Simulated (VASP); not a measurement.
Set up this calculation in VASP 6.6.1, as the native input.

```
Task                   : single point
Functional             : PBE
Potentials or basis    : VASP PAW PBE potentials, release 64 (Mn_pv, O)
Cutoff                 : 600 eV
k mesh                 : 6 × 6 × 8
Occupations            : methfessel-paxton, width 0.1 eV
Spin                   : collinear spin, ferromagnetic start
Starting moments       : [3.0, 3.0, 0.0, 0.0, 0.0, 0.0] μB
Hubbard terms          : Mn d U = 3.9 eV
Dipole correction      : no
Further INCAR settings : ALGO = Normal; EDIFF = 1e-06; NBANDS = 38
```

The structure of MnO2 lies in POSCAR:

```
MnO2
1.0
    4.3742894772      0.0000000000      0.0000000000
    0.0000000000      4.3742894772      0.0000000000
    0.0000000000      0.0000000000      2.8995670392
Mn O
2 4
Direct
    0.0000000000      0.0000000000      0.0000000000
    0.5000000000      0.5000000000      0.5000000000
    0.3053076587      0.3053076587      0.0000000000
    0.1946923413      0.8053076587      0.5000000000
    0.6946923413      0.6946923413      0.0000000000
    0.8053076587      0.1946923413      0.5000000000
```

The input as run:

INCAR

```
SYSTEM = MnO2
PREC = Accurate ; ENCUT = 600
EDIFF = 1E-6 ; ISMEAR = 1
SIGMA = 0.1 ; LREAL = .FALSE.
LASPH = .TRUE. ; NELM = 200
ALGO = Normal ; ISIF = 2
LWAVE = .FALSE. ; LCHARG = .TRUE.
ISPIN = 2 ; MAGMOM = 3 3 0 0 0 0
LORBIT = 11 ; LMAXMIX = 4
LDAU = .TRUE. ; LDAUTYPE = 2
LDAUL = 2 -1 ; LDAUU = 3.9 0
LDAUJ = 0 0 ; LDAUPRINT = 1
GGA = PE ; LELF = .TRUE.
LVHAR = .TRUE. ; NBANDS = 38
GGA_COMPAT = .FALSE.
```

KPOINTS

```
regular mesh
0
G
  6 6 8
  0 0 0
```

Potentials or basis: VASP PAW PBE potentials, release 64 (Mn_pv, O).

Run with:

```sh
$ cat potpaw_PBE.64/Mn_pv/POTCAR potpaw_PBE.64/O/POTCAR > POTCAR
$ mpirun -np 1 vasp_std > vasp.out
```

It gave:

```
Pressure                                              : 11.6 GPa
Largest force                                         : 0.032 eV/Å
Band gap on the k mesh                                : zero (filled and empty bands overlap)
Net moment                                            : 6.01 μB per cell
Site moments                                          : Mn +3.02; O -0.04 μB
Valence electrons inside the program's atomic spheres : Mn 11.67; O 5.05
```

Caveat: the cell stands under pressure; the run started ferromagnetic, and an antiferromagnetic order may lie lower in energy.

Run time: 7.2 min on 1 thread of Oxide Virtual Turin-like Processor, on a shared host, peak memory 0.28 GiB.
